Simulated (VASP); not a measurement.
# Rb (Im-3m) in VASP: a series of runs, part 2 of 3

VASP 6.6.1. The steps go on from the part before.

### 4 Single point, r2SCAN

This run uses another cell than the first one, of 33.24 Å³/atom.

POSCAR

```
Rb
1.0
    2.0254814187      2.0254814187      2.0254814187
   -2.0254814187      2.0254814187      2.0254814187
   -2.0254814187     -2.0254814187      2.0254814187
Rb
1
Direct
    0.0000000000      0.0000000000      0.0000000000
```

INCAR.step1

```
SYSTEM = Rb
PREC     = Accurate       ! precision mode
ENCUT    = 520            ! plane-wave cutoff, eV
ISMEAR   = 1              ! smearing method
SIGMA    = 0.1            ! smearing width, eV
LREAL    = .False.        ! projectors in reciprocal space
LASPH    = .True.         ! aspherical terms in the spheres
NELM     = 100            ! most SCF steps
NBANDS   = 10             ! bands
GGA      = PE             ! functional
ALGO     = Normal         ! electronic algorithm
EDIFF    = 1E-4           ! SCF threshold, eV
LWAVE    = .True.         ! write WAVECAR
LCHARG   = .False.        ! write CHGCAR
```

INCAR.step2

```
SYSTEM = Rb
PREC     = Accurate       ! precision mode
ENCUT    = 520            ! plane-wave cutoff, eV
EDIFF    = 1E-7           ! SCF threshold, eV
ISMEAR   = 1              ! smearing method
SIGMA    = 0.1            ! smearing width, eV
LREAL    = .False.        ! projectors in reciprocal space
LASPH    = .True.         ! aspherical terms in the spheres
NELM     = 100            ! most SCF steps
ALGO     = Normal         ! electronic algorithm
ISIF     = 2              ! what is computed and relaxed
LWAVE    = .False.        ! write WAVECAR
LCHARG   = .True.         ! write CHGCAR
METAGGA  = R2SCAN         ! meta-GGA
LMIXTAU  = .True.       
LELF     = .True.         ! ELF
LVHAR    = .True.       
NBANDS   = 10             ! bands
ISTART   = 1
```

KPOINTS

```
Automatic mesh
0
Gamma
  7 7 7
  0 0 0
```

Potentials or basis: VASP PAW PBE potentials, release 64 (Rb_sv).

Run with:

```
$ cat potpaw_PBE.64/Rb_sv/POTCAR > POTCAR
$ cp INCAR.step1 INCAR
$ mpirun -np 1 vasp_std > vasp.out
$ cp INCAR.step2 INCAR
$ mpirun -np 1 vasp_std > vasp.out
```

OUTCAR:

```text
SYSTEM = Rb
   PREC = Accurate
   ENCUT = 520
   EDIFF = 1E-7
   ISMEAR = 1
   LREAL = .False.
   LASPH = .True.
   NELM = 100
   ISIF = 2
   METAGGA = R2SCAN
   ISTART = 1

 ion  position               nearest neighbor table
   1  0.000  0.000  0.000-

  LATTYP: Found a body centered cubic cell.
 ALAT       =     4.0509628374

  Lattice vectors:

 A1 = (   2.0254814187,  -2.0254814187,  -2.0254814187)
 A2 = (   2.0254814187,   2.0254814187,   2.0254814187)
 A3 = (  -2.0254814187,  -2.0254814187,   2.0254814187)

Analysis of symmetry for initial positions (statically):
=====================================================================
 Subroutine PRICEL returns:
 Original cell was already a primitive cell.

 Routine SETGRP: Setting up the symmetry group for a
 body centered cubic supercell.

 Subroutine GETGRP returns: Found 48 space group operations
 (whereof 48 operations were pure point group operations)
 out of a pool of 48 trial point group operations.

The static configuration has the point symmetry O_h .

Analysis of symmetry for dynamics (positions and initial velocities):
[... 158 lines left out ...]
 Fermi energy:         4.0093970678

 k-point     1 :       0.0000    0.0000    0.0000
  band No.  band energies     occupation
      1     -26.6612      2.00000
      2      -9.3279      2.00000
      3      -9.3279      2.00000
      4      -9.3279      2.00000
      5       1.0647      2.00000
      6       8.4926      0.00000
      7       8.4926      0.00000
      8       8.4926      0.00000
      9      10.5500      0.00000
     10      10.5500      0.00000
[... 235 lines left out ...]
 k-point    20 :       0.4286    0.4286    0.4286
  band No.  band energies     occupation
      1     -26.2055      2.00000
      2     -10.4786      2.00000
      3     -10.3927      2.00000
      4     -10.3927      2.00000
      5       3.6364      2.00000
      6       3.7744      2.00440
      7      11.1373      0.00000
      8      11.1373      0.00000
      9      11.7756      0.00000
     10      13.3731      0.00000

------------------------ aborting loop because EDIFF is reached ----------------------------------------

  FORCE on cell =-STRESS in cart. coord.  units (eV):
  Direction    XX          YY          ZZ          XY          YZ          ZX
  --------------------------------------------------------------------------------------
  -------------------------------------------------------------------------------------
  Total        3.1278462      3.1278462      3.1278462      0.0000000      0.0000000      0.0000000
  in kB      150.7687022    150.7687022    150.7687022      0.0000000      0.0000000      0.0000000
  external PRESSURE =     150.7687022 kB  Pullay stress =       0.0000000 kB

 VOLUME and BASIS-vectors are now :
 -----------------------------------------------------------------------------
  energy-cutoff  :      520.00
  volume of cell :       33.24
      direct lattice vectors                 reciprocal lattice vectors
     2.025481419  2.025481419  2.025481419     0.246854894  0.000000000  0.246854894
    -2.025481419  2.025481419  2.025481419    -0.246854894  0.246854894  0.000000000
    -2.025481419 -2.025481419  2.025481419     0.000000000 -0.246854894  0.246854894

 POSITION                                       TOTAL-FORCE (eV/Angst)
 -----------------------------------------------------------------------------------
      0.00000      0.00000      0.00000        -0.000000      0.000000      0.000000
 -----------------------------------------------------------------------------------
    total drift:                                0.000000     -0.000000     -0.000000

  FREE ENERGIE OF THE ION-ELECTRON SYSTEM (eV)
  ---------------------------------------------------
  free  energy   TOTEN  =       -12.4755649430 eV

  energy  without entropy=      -12.4713547061  energy(sigma->0) =      -12.47416153
```

Wall time 45 s (1 thread of AMD EPYC 7R43 (Zen 3), shared host); peak memory 0.13 GiB.

What came out:

* Free energy: -12.4756 eV
* Pressure: 15.1 GPa
* Band gap on the k mesh: zero (an odd number of electrons rules out a gap without spin polarisation)

Levels at points of the mesh, in eV from the Fermi level:
```
           k point  band 1  band 2  band 3  band 4  band 5  band 6  band 7  band 8
(0.00, 0.00, 0.00)  -30.67  -13.34  -13.34  -13.34   -2.94    4.48    4.48    4.48
```

Caveat: the cell stands under pressure; the PAW data sets were made with another functional, which shifts forces and pressure a little.

### 5 Single point, r2SCAN

This run uses another cell than the first one, of 93.91 Å³/atom.

POSCAR

```
Rb
1.0
    2.8634309708      2.8634309708      2.8634309708
   -2.8634309708      2.8634309708      2.8634309708
   -2.8634309708     -2.8634309708      2.8634309708
Rb
1
Direct
    0.0000000000      0.0000000000      0.0000000000
```

INCAR.step1

```
SYSTEM = Rb
  PREC = Accurate
  ENCUT = 520
  ISMEAR = 1
  SIGMA = 0.1
  LREAL = .FALSE.
  LASPH = .TRUE.
  NELM = 100
  NBANDS = 10
  GGA = PE
  ALGO = Normal
  EDIFF = 1E-4
  LWAVE = .TRUE.
  LCHARG = .FALSE.
```

INCAR.step2

```
SYSTEM = Rb
  PREC = Accurate
  ENCUT = 520
  EDIFF = 1E-6
  ISMEAR = 1
  SIGMA = 0.1
  LREAL = .FALSE.
  LASPH = .TRUE.
  NELM = 100
  ALGO = Normal
  ISIF = 2
  LWAVE = .FALSE.
  LCHARG = .FALSE.
  METAGGA = R2SCAN
  LMIXTAU = .TRUE.
  NBANDS = 10
  ISTART = 1
```

KPOINTS

```
regular mesh
0
G
  7 7 7
  0 0 0
```

Run with:

```
$ cat potpaw_PBE.64/Rb_sv/POTCAR > POTCAR
$ cp INCAR.step1 INCAR
$ mpirun -np 1 vasp_std > vasp.out
$ cp INCAR.step2 INCAR
$ mpirun -np 1 vasp_std > vasp.out
```

Run time: 1.9 min. Hardware: 1 thread of AMD EPYC 7R43 (Zen 3), shared host; peak memory 0.22 GiB.

It converged, with:

```yaml
Free_energy: -13.9205 eV
Pressure: 0.0 GPa
Band_gap_on_the_k_mesh: zero (an odd number of electrons rules out a gap without spin polarisation)
```

Levels at points of the mesh, in eV from the Fermi level:
| k point | band 2 | band 3 | band 4 | band 5 | band 6 | band 7 | band 8 | band 9 |
| --- | --- | --- | --- | --- | --- | --- | --- | --- |
| (0.00, 0.00, 0.00) | -13.57 | -13.57 | -13.57 | -2.03 | 4.11 | 4.11 | 4.11 | 5.06 |

Caveat: the PAW data sets were made with another functional, which shifts forces and pressure a little.

[end of part 2 of 3]
